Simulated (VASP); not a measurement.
Crystal: ZrO2.

```xyz
6
Lattice="4.9681 0.0000 0.0000 0.0000 4.8678 0.0000 0.0000 0.0000 3.2572" Properties=species:S:1:pos:R:3 pbc="T T T"
Zr    0.0000    0.0000    0.0000
Zr    2.4840    2.4339    1.6286
O     3.4398    1.4815    0.0000
O     0.9558    0.9524    1.6286
O     4.0122    3.9154    1.6286
O     1.5282    3.3863    0.0000
```

This cell differs from its parent crystal: uniaxial x strain +2.1%.

Base run:

```yaml
Program: VASP 6.6.1
Functional: PBE
Potentials_or_basis: VASP PAW PBE potentials, release 64 (Zr_sv, O)
Cutoff: 600 eV
k_mesh: 6 × 6 × 8
Occupations: fermi-dirac, width 0.02 eV
Spin: no spin polarisation
```

Its results: band gap on the k mesh 3.51 eV (least direct gap 3.57 eV); pressure -0.6 GPa; largest force 0.034 eV/Å.

Q: The run is repeated on the same cell with these changes: functional from PBE to r2SCAN; cutoff from 600 eV to 660 eV; occupations from fermi-dirac, width 0.02 eV to gaussian, width 0.01 eV. What comes out?

A: Band gap on the k mesh 4.02 eV (least direct gap 4.06 eV); pressure -3.8 GPa; largest force 0.015 eV/Å.

Caveats: the cell stands under tension (at least some runs); the PAW data sets were made with another functional, which shifts forces and pressure a little (at least some runs).

A k mesh can miss the band edges.

Wall time of the runs with 6 atoms in the input: PBE single point, 6 min; r2SCAN single point, 29 min. They ran on one MPI rank of virtual AMD Turin. Launch command: `mpirun -np 1 vasp_std > vasp.out`. The times give a sense of scale, and aren't a controlled comparison. The hosts were shared, so the times are rough.
